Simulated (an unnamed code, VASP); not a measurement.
## One calculation of AlNi3, two programs

```
CELL_PARAMETERS angstrom
3.52305 0.00000 0.00000
0.00000 3.52305 0.00000
0.00000 0.00000 3.52305
ATOMIC_POSITIONS crystal
Ni 0.50000 0.50000 0.00000
Ni 0.50000 0.00000 0.50000
Ni 0.00000 0.50000 0.50000
Al 0.00000 0.00000 0.00000
```

Alike in both runs: task single point; functional PBE; k mesh 6 × 6 × 6; occupations fermi-dirac, width 0.05 eV; collinear spin; fixed moment 2.2 μB.

|  | VASP | unnamed code |
| --- | --- | --- |
| version | VASP 6.6.1 | unnamed code |
| potentials or method | VASP PAW PBE potentials, release 64 (Ni_sv_GW, Al) | unnamed-code PAW |
| plane-wave cutoff (eV) | 690 | 420 |
| valence electrons in the cell | 57 | 57 |

```tsv
	VASP	unnamed code	unnamed code less VASP
pressure (GPa)	9.9	10.9	+1.01
net moment per atom (μB)	0.55	0.55	0.000
size of the moment on the site where the two differ most (μB)	0.03	0.04	+0.009
```

Site moments also hang on the region over which each program counts them. With one functional, cell and mesh, what is left measures potentials, basis and numerics.

How long it took:

|  | VASP | unnamed code |
| --- | --- | --- |
| wall time | not given | 2.6 s |
| run on | 1 core | 2 threads |
| processor | Intel Xeon 6975P-C (Granite Rapids) | Intel Xeon Platinum 8259CL (Skylake/Cascade Lake) |
| launch command | `mpirun -np 1 vasp_std > vasp.out` | `dft run input.yaml --threads 2 --pin off --max-ram 5632MiB --backend cpu --events-out ev --progress --plain --runs-dir out` |

Each run was timed once on a host shared with other jobs, which can slow it. A run may also have computed things that aren't shown. The unnamed code was a development build.
